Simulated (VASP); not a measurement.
# TiO2 (I4_1/amd) in VASP: single point with PBE

Aim: the single point of TiO2 with PBE.

Everything below comes from runs of VASP 6.6.1. Logs are shortened: lines on timing, memory, paths and dates and some standing lists are left out, and cuts for length are marked.

### Step 1. The cell of the first run

Symmetry: I4_1/amd, No. 141, tetragonal system. The conventional cell has a = 3.799 Å, b = 3.799 Å, c = 9.703 Å, α = 90.00°, β = 90.00°, γ = 90.00°. Within 2.6 Å of Ti (site symmetry -4m2) lie 6 O at 1.95 to 2.00 Å. Within 2.6 Å of O (site symmetry 2mm) lie 3 Ti at 1.95 to 2.00 Å and 2 O at 2.47 Å.

### Step 2. Single point, PBE

INCAR reads:

```
PREC = Accurate ; ENCUT = 600
EDIFF = 1E-6 ; ISMEAR = 0
SIGMA = 0.02 ; LREAL = False
LASPH = True ; NELM = 120
ALGO = Normal ; ISIF = 2
LWAVE = False ; LCHARG = False
GGA = PE ; NBANDS = 33
GGA_COMPAT = False
```

KPOINTS reads:

```
Automatic mesh
0
Gamma
  10 10 10
```

POSCAR reads:

```
TiO2
1.0
   -1.8992824611      1.8992824611      4.8512712743
    1.8992824611     -1.8992824611      4.8512712743
    1.8992824611      1.8992824611     -4.8512712743
Ti O
2 4
Direct
    0.0000000000      0.0000000000      0.0000000000
    0.7500000000      0.2500000000      0.5000000000
    0.2064160509      0.2064160509      0.0000000000
    0.9564160509      0.4564160509      0.5000000000
    0.5435839491      0.0435839491      0.5000000000
    0.7935839491      0.7935839491      0.0000000000
```

Potentials or basis: VASP PAW PBE potentials, release 64 (Ti_sv, O).

Started as:

```bash
> cat potpaw_PBE.64/Ti_sv/POTCAR potpaw_PBE.64/O/POTCAR > POTCAR
> mpirun -np 1 vasp_std > vasp.out
```

OUTCAR:

```text
PREC = Accurate
   ENCUT = 600
   EDIFF = 1E-6
   ISMEAR = 0
   LREAL = False
   LASPH = True
   NELM = 120
   ISIF = 2
   GGA = PE

 ion  position               nearest neighbor table
   1  0.000  0.000  0.000-   5 1.95   4 1.95   5 1.95   4 1.95   3 2.00   6 2.00
   2  0.750  0.250  0.500-   6 1.95   3 1.95   6 1.95   3 1.95   4 2.00   5 2.00
   3  0.206  0.206  0.000-   2 1.95   2 1.95   1 2.00
   4  0.956  0.456  0.500-   1 1.95   1 1.95   2 2.00
   5  0.544  0.044  0.500-   1 1.95   1 1.95   2 2.00
   6  0.794  0.794  0.000-   2 1.95   2 1.95   1 2.00

  LATTYP: Found a body centered tetragonal cell.
 ALAT       =     3.7985649222
 C/A-ratio  =     2.5542652942

  Lattice vectors:

 A1 = (  -1.8992824611,   1.8992824611,   4.8512712743)
 A2 = (   1.8992824611,  -1.8992824611,   4.8512712743)
 A3 = (   1.8992824611,   1.8992824611,  -4.8512712743)

Analysis of symmetry for initial positions (statically):
=====================================================================
 Subroutine PRICEL returns:
 Original cell was already a primitive cell.

 Routine SETGRP: Setting up the symmetry group for a
 body centered tetragonal supercell.

 Subroutine GETGRP returns: Found 16 space group operations
 (whereof  8 operations were pure point group operations)
 out of a pool of 16 trial point group operations.

The static configuration has the point symmetry D_2d.
 The point group associated with its full space group is D_4h.

Analysis of symmetry for dynamics (positions and initial velocities):
=====================================================================
 Subroutine PRICEL returns:
 Original cell was already a primitive cell.

 Routine SETGRP: Setting up the symmetry group for a
 body centered tetragonal supercell.

 Subroutine GETGRP returns: Found 16 space group operations
 (whereof  8 operations were pure point group operations)
 out of a pool of 16 trial point group operations.

The dynamic configuration has the point symmetry D_2d.
 The point group associated with its full space group is D_4h.

 Subroutine INISYM returns: Found 16 space group operations
 (whereof  8 operations are pure point group operations),
 and found     1 'primitive' translations

----------------------------------------------------------------------------------------

                                     Primitive cell

  volume of cell :      69.9995

  direct lattice vectors                    reciprocal lattice vectors
    -1.899282461  1.899282461  4.851271274     0.000000000  0.263257314  0.103065768
     1.899282461 -1.899282461  4.851271274     0.263257314  0.000000000  0.103065768
     1.899282461  1.899282461 -4.851271274     0.263257314  0.263257314  0.000000000

  length of vectors
     5.545212414  5.545212414  5.545212414     0.282713576  0.282713576  0.372302064

  position of ions in fractional coordinates (direct lattice)
     0.000000000  0.000000000  0.000000000
     0.750000000  0.250000000  0.500000000
     0.206416051  0.206416051  0.000000000
     0.956416051  0.456416051  0.500000000
     0.543583949  0.043583949  0.500000000
     0.793583949  0.793583949  0.000000000

  ion indices of the primitive-cell ions
   primitive index   ion index
                 1           1
                 2           2
                 3           3
                 4           4
                 5           5
                 6           6

----------------------------------------------------------------------------------------

 KPOINTS: Automatic mesh

Automatic generation of k-mesh.
 Grid dimensions read from file:
 generate k-points for:   10   10   10

 Generating k-lattice:

  Cartesian coordinates                     Fractional coordinates (reciprocal lattice)
     0.000000000  0.026325731  0.010306577     0.100000000  0.000000000  0.000000000
     0.026325731  0.000000000  0.010306577     0.000000000  0.100000000  0.000000000
     0.026325731  0.026325731  0.000000000     0.000000000  0.000000000  0.100000000

  Length of vectors
     0.028271358  0.028271358  0.037230206

  Shift w.r.t. Gamma in fractional coordinates (k-lattice)
     0.000000000  0.000000000  0.000000000

 Subroutine IBZKPT returns following result:
 ===========================================

 Found    102 irreducible k-points:

 Following reciprocal coordinates:
            Coordinates               Weight
  0.000000  0.000000  0.000000      1.000000
  0.100000 -0.000000  0.000000      8.000000
  0.200000 -0.000000  0.000000      8.000000
  0.300000  0.000000  0.000000      8.000000
  0.400000  0.000000 -0.000000      8.000000
  0.500000  0.000000  0.000000      4.000000
[... 16 lines left out ...]
  0.300000  0.300000  0.000000      8.000000
  0.400000  0.300000  0.000000     16.000000
 [... further k-points ...]
   k-points           NKPTS =    102   k-points in BZ     NKDIM =    102   number of bands    NBANDS=     33
   number of dos      NEDOS =    301   number of ions     NIONS =      6
   total plane-waves  NPLWV = 110592
   dimension x,y,z NGX =    48 NGY =   48 NGZ =   48
   dimension x,y,z NGXF=    96 NGYF=   96 NGZF=   96
   ions per type =               2   4
   NGX,Y,Z   is equivalent  to a cutoff of  14.39, 14.39, 14.39 a.u.
   NGXF,Y,Z  is equivalent  to a cutoff of  28.78, 28.78, 28.78 a.u.
 SYSTEM =  unknown system
   PREC   = accura    normal or accurate (medium, high low for compatibility)
   ISTART =      0    job   : 0-new  1-cont  2-samecut
   ICHARG =      2    charge: 1-file 2-atom 10-const
   ISPIN  =      1    spin polarized calculation?
   LNONCOLLINEAR =      F non collinear calculations
   LSORBIT =      F    spin-orbit coupling
   LASPH  =      T    aspherical Exc in radial PAW
   ENCUT  =  600.0 eV  44.10 Ry    6.64 a.u.  11.08 11.08 11.08*2*pi/ulx,y,z
   NELM   =    120;   NELMIN=  2; NELMDL= -5     # of ELM steps
   EDIFF  = 0.1E-05   stopping-criterion for ELM
   LREAL  =      F    real-space projection
   EDIFFG = 0.1E-04   stopping-criterion for IOM
   NSW    =      0    number of steps for IOM
   IBRION =     -1    ionic relax: 0-MD 1-quasi-New 2-CG
   NFREE  =      0    steps in history (QN), initial steepest desc. (CG)
   ISIF   =      2    stress and relaxation
   ISYM   =      2    0-nonsym 1-usesym 2-fastsym
   POTIM  = 0.5000    time-step for ionic-motion
   TEBEG  =    0.0;   TEEND  =   0.0 temperature during run
   PSTRESS=    0.0 pullay stress
   NELECT =      48.0000    total number of electrons
   NUPDOWN=      -1.0000    fix difference up-down
   EMIN   =  10.00;   EMAX   =-10.00  energy-range for DOS
   EFERMI =   0.00;   METHOD = LEGACY
   ISMEAR =     0;   SIGMA  =   0.02  broadening in eV -4-tet -1-fermi 0-gaus
   EFERMI_NEDOS =   21; number of points for ismear=-14 and -15
   IALGO  =     38    algorithm
   IMIX   =      4    mixing-type and parameters
     AMIX     =   0.40;   BMIX     =  1.00
     AMIX_MAG =   1.60;   BMIX_MAG =  1.00
  volume/ion in A,a.u.               =      11.67        78.73
  Fermi-wavevector in a.u.,A,eV,Ry     =   1.443634  2.728072 28.355607  2.084078
  Thomas-Fermi vector in A             =   2.562019
   LORBIT       =      0    0 simple, 1 ext, 2 COOP (PROOUT), +10 PAW based schemes
   GGA     = PE    functional components
   LHFCALC =     F    Hartree Fock is set to
   AEXX    =    0.0000 exact exchange contribution
   IVDW    =     0    specifies the selected vdW correction
   LEPSILON=     F    determine dielectric tensor
   LRPA    =     F    only Hartree local field effects (RPA)
 non-spin polarized calculation
 Gauss-broadening in eV      SIGMA  =   0.02
  energy-cutoff  :      600.00
  volume of cell :       70.00
 maximum number of plane-waves:      2366
 NGX is ok and might be reduce to    48
   NGX = 23   NGY = 23   NGZ = 23

 number of electron      47.9999998 magnetization

 Free energy of the ion-electron system (eV)
  ---------------------------------------------------
  ext. energy  EPLUGINS =         0.00000000
  ---------------------------------------------------
  free energy    TOTEN  =       -53.87335045 eV

  energy without entropy =      -53.87335045  energy(sigma->0) =      -53.87335045

 E-fermi :   3.3651     XC(G=0): -10.5912

 val. band max:        3.1384740328   @ k =  -0.4000   0.4000   0.0000
 cond. band min:       5.2531876866   @ k =   0.0000   0.0000   0.0000
 fundamental gap:      2.1147136538
 Fermi energy:         3.3650635628

 k-point     1 :       0.0000    0.0000    0.0000
  band No.  band energies     occupation
      1     -53.3166      2.00000
      2     -53.2656      2.00000
      3     -29.7454      2.00000
      4     -29.5270      2.00000
      5     -29.5270      2.00000
      6     -29.4657      2.00000
[... 25 lines left out ...]
     32       8.1985      0.00000
     33       8.3427      0.00000

 k-point     2 :       0.1000   -0.0000    0.0000
  band No.  band energies     occupation
      1     -53.3154      2.00000
      2     -53.2663      2.00000
      3     -29.7428      2.00000
      4     -29.5388      2.00000
      5     -29.5278      2.00000
      6     -29.4707      2.00000
[... 25 lines left out ...]
     32       8.3763      0.00000
     33       8.6145      0.00000

 k-point     3 :       0.2000   -0.0000    0.0000
  band No.  band energies     occupation
      1     -53.3123      2.00000
      2     -53.2684      2.00000
      3     -29.7359      2.00000
      4     -29.5683      2.00000
      5     -29.5298      2.00000
      6     -29.4827      2.00000
[... 25 lines left out ...]
     32       8.7253      0.00000
     33       9.0219      0.00000

 k-point     4 :       0.3000    0.0000    0.0000
  band No.  band energies     occupation
      1     -53.3079      2.00000
      2     -53.2715      2.00000
      3     -29.7275      2.00000
      4     -29.6039      2.00000
      5     -29.5320      2.00000
      6     -29.4944      2.00000
[... 673 lines left out ...]
     32       9.4119      0.00000
     33       9.7270      0.00000

 k-point    23 :       0.3000    0.3000    0.0000
  band No.  band energies     occupation
      1     -53.2971      2.00000
      2     -53.2796      2.00000
      3     -29.7027      2.00000
      4     -29.6496      2.00000
      5     -29.5689      2.00000
      6     -29.5286      2.00000
[... 25 lines left out ...]
     32       9.4047      0.00000
     33      10.2299      0.00000

 k-point    24 :       0.4000    0.3000    0.0000
  band No.  band energies     occupation
      1     -53.2939      2.00000
      2     -53.2818      2.00000
      3     -29.7050      2.00000
      4     -29.6692      2.00000
      5     -29.5709      2.00000
      6     -29.5431      2.00000
[... 25 lines left out ...]
     32       9.4142      0.00000
     33      10.2912      0.00000

 [... further k-points ...]

------------------------ aborting loop because EDIFF is reached ----------------------------------------

  FORCE on cell =-STRESS in cart. coord.  units (eV):
  Direction    XX          YY          ZZ          XY          YZ          ZX
  --------------------------------------------------------------------------------------
  -------------------------------------------------------------------------------------
  Total        0.1879292      0.1879292      0.2143161      0.0000000      0.0000000      0.0000000
  in kB        4.3014027      4.3014027      4.9053578      0.0000000      0.0000000      0.0000000
  external PRESSURE =       4.5027210 kB  Pullay stress =       0.0000000 kB

 VOLUME and BASIS-vectors are now :
 -----------------------------------------------------------------------------
  energy-cutoff  :      600.00
  volume of cell :       70.00
      direct lattice vectors                 reciprocal lattice vectors
    -1.899282461  1.899282461  4.851271274     0.000000000  0.263257314  0.103065768
     1.899282461 -1.899282461  4.851271274     0.263257314  0.000000000  0.103065768
     1.899282461  1.899282461 -4.851271274     0.263257314  0.263257314  0.000000000

 POSITION                                       TOTAL-FORCE (eV/Angst)
 -----------------------------------------------------------------------------------
      0.00000      0.00000      0.00000         0.000000      0.000000     -0.000000
      0.00000      1.89928      2.42564         0.000000      0.000000     -0.000000
      0.00000      0.00000      2.00276         0.000000     -0.000000      0.019471
     -0.00000      1.89928      4.42840        -0.000000      0.000000      0.019471
      0.00000      1.89928      0.42288        -0.000000      0.000000     -0.019471
      0.00000      0.00000      7.69978         0.000000     -0.000000     -0.019471
 -----------------------------------------------------------------------------------
    total drift:                               -0.000000     -0.000000      0.000000

  FREE ENERGIE OF THE ION-ELECTRON SYSTEM (eV)
  ---------------------------------------------------
  free  energy   TOTEN  =       -53.8733504520 eV

  energy  without entropy=      -53.8733504520  energy(sigma->0) =      -53.87335045
```

Wall time 15 min (1 thread of Oxide Virtual Turin-like, shared host); peak memory 0.43 GiB.

Results:

* Free energy: -53.8734 eV
* Pressure: 0.5 GPa
* Largest force: 0.019 eV/Å
* Band gap on the k mesh: 2.11 eV (least direct gap 2.41 eV)

Forces on the atoms (eV/Å):
```
Ti   0.000  0.000  0.000
Ti   0.000  0.000  0.000
O    0.000  0.000  0.019
O    0.000  0.000  0.019
O    0.000  0.000 -0.019
O    0.000  0.000 -0.019
```

Levels at points of the mesh, in eV from the valence-band top:
| k point | band 21 | band 22 | band 23 | band 24 | band 25 | band 26 | band 27 | band 28 |
| --- | --- | --- | --- | --- | --- | --- | --- | --- |
| (0.00, 0.00, 0.00) | -0.79 | -0.78 | -0.41 | -0.41 | 2.11 | 2.78 | 3.97 | 3.97 |
| (0.50, 0.00, 0.00) | -1.87 | -0.87 | -0.84 | -0.63 | 3.19 | 3.46 | 3.52 | 3.52 |
| (0.50, 0.50, 0.00) | -1.97 | -1.97 | -0.04 | -0.04 | 3.21 | 3.21 | 3.69 | 3.69 |
| (0.50, 0.50, 0.50) | -1.23 | -1.23 | -0.09 | -0.09 | 2.44 | 2.44 | 3.70 | 3.70 |

A k mesh can miss the band edges.
